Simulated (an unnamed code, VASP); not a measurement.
# TiO2 in VASP and in the unnamed code

```xyz
6
Lattice="2.6404 -2.6404 -0.0197 2.6404 2.6404 -0.0197 -2.6046 0.0000 4.8027" Properties=species:S:1:pos:R:3 pbc="T T T"
Ti    1.9892    1.9803    1.1810
Ti    0.6870   -1.9803    3.5824
O    -0.6368   -0.6600    3.1052
O     3.3130    0.6600    1.6581
O     2.0108   -0.6600    4.0595
O     0.6654    0.6600    0.7038
```

Alike in both runs: task single point; functional PBE; k mesh 6 × 6 × 6; occupations gaussian, width 0.05 eV; no spin polarisation; Hubbard terms Ti d U = 4.0 eV.

|  | VASP | unnamed code |
| --- | --- | --- |
| version | VASP 6.6.1 | unnamed code |
| potentials or method | VASP PAW PBE potentials, release 64 (Ti_sv, O_h) | scalar-relativistic, plane waves, PAW |
| plane-wave cutoff (eV) | 1340 | 520 |
| valence electrons in the cell | 48 | 48 |

|  | VASP | unnamed code | unnamed code less VASP |
| --- | --- | --- | --- |
| gap on the k mesh at the Fermi level (eV) | 2.95 | 2.94 | -0.011 |
| least direct gap on the mesh (eV) | 3.20 | 3.17 | -0.031 |
| pressure (GPa) | 24.7 | 19.7 | -5.04 |
| traceless stress, the component that is largest in VASP (GPa) | 10.39 | 10.44 | +0.050 |
| rms of the force components (eV/Å) | 0.872 | 0.772 | -0.0991 |

The programs project onto different local orbitals, so the same U acts differently, and such runs can settle in different states. Atom by atom the forces differ by 0.099 eV/Å (rms over components).

Cost of the runs:

- unnamed code: 8.4 s of wall time on 4 threads of an Arm Neoverse N1, started by `dft run input.yaml --threads 4 --pin off --max-ram 8192MiB --backend cpu --events-out ev --progress --plain --runs-dir out`.

Each run was timed once on a host shared with other jobs, which can slow it. A time includes anything else that the run computed. The unnamed code was a development build.
